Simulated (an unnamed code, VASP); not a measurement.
## Two plane-wave programs on CuO

INCAR

```
SYSTEM = CuO
ALGO = Normal
EDIFF = 1E-6
ENCUT = 820
GGA = PE
GGA_COMPAT = .FALSE.
ISIF = 2
ISMEAR = 0
LASPH = .TRUE.
LCHARG = .TRUE.
LELF = .TRUE.
LREAL = .FALSE.
LVHAR = .TRUE.
LWAVE = .FALSE.
NBANDS = 33
NELM = 120
PREC = Accurate
SIGMA = 0.1
```

KPOINTS

```
k-points
0
G
  12 7 12
  0 0 0
```

The input POSCAR:

```
CuO
1.0
    2.9485754517      0.0000000000      0.0000000000
    0.0035492639      5.1515688825      0.0000000000
   -0.0077792291     -0.0019850680      2.9485207938
Cu O
2 2
Direct
    0.0000000000      0.5000000000      0.5000000000
    0.5000000000      0.0000000000      0.0000000000
    0.0002488711      0.7499999589      0.0002439136
    0.9997511289      0.2500000411      0.9997560864
```

Input for the unnamed code:

```yaml
crystal:
  lattice:
    - [2.9485754517, 0.0, 0.0]
    - [0.0035492639, 5.1515688825, 0.0]
    - [-0.0077792291, -0.001985068, 2.9485207938]
  atoms:
    - { symbol: Cu, position: [0.0, 0.5, 0.5] }
    - { symbol: Cu, position: [0.5, 0.0, 0.0] }
    - { symbol: O, position: [0.0002488711, 0.7499999589, 0.0002439136] }
    - { symbol: O, position: [0.9997511289, 0.2500000411, 0.9997560864] }
basis:
  ecutwfc: 420
kpoints:
  mp_grid: { grid: [12, 7, 12] }
hamiltonian:
  xc: pbe
scf:
  occupations: { method: gaussian, width: 0.1 }
output:
  forces: true
  stress: true
  eigenvalues: true
```

Alike in both runs: task single point; functional PBE; k mesh 12 × 7 × 12; occupations gaussian, width 0.1 eV; no spin polarisation.

|  | VASP | unnamed code |
| --- | --- | --- |
| version | VASP 6.6.1 | unnamed code |
| potentials or method | VASP PAW PBE potentials, release 64 (Cu_sv_GW, O) | scalar-relativistic, plane waves, PAW |
| plane-wave cutoff (eV) | 820 | 420 |
| valence electrons in the cell | 50 | 50 |

```csv
,VASP,unnamed code,unnamed code less VASP
gap on the k mesh at the Fermi level (eV),none,none,-
pressure (GPa),-0.6,0.0,+0.65
```

A gap of «none» marks a metal or a gap that the smearing closes. The functional is the same, so the differences come from potentials, cutoffs and numerics. The unnamed code's warnings: near symmetry operations not taken.

Cost of the runs:

- unnamed code: 46 s of wall time on 2 threads of an Intel Xeon at 2.5 GHz (Skylake/Cascade Lake), started by `dft run input.yaml --threads 2 --pin off --max-ram 5120MiB --backend cpu --events-out ev --progress --plain --runs-dir out`.

Each run was timed once on a host shared with other jobs, which can slow it. A time includes anything else that the run computed. The unnamed code was a development build.
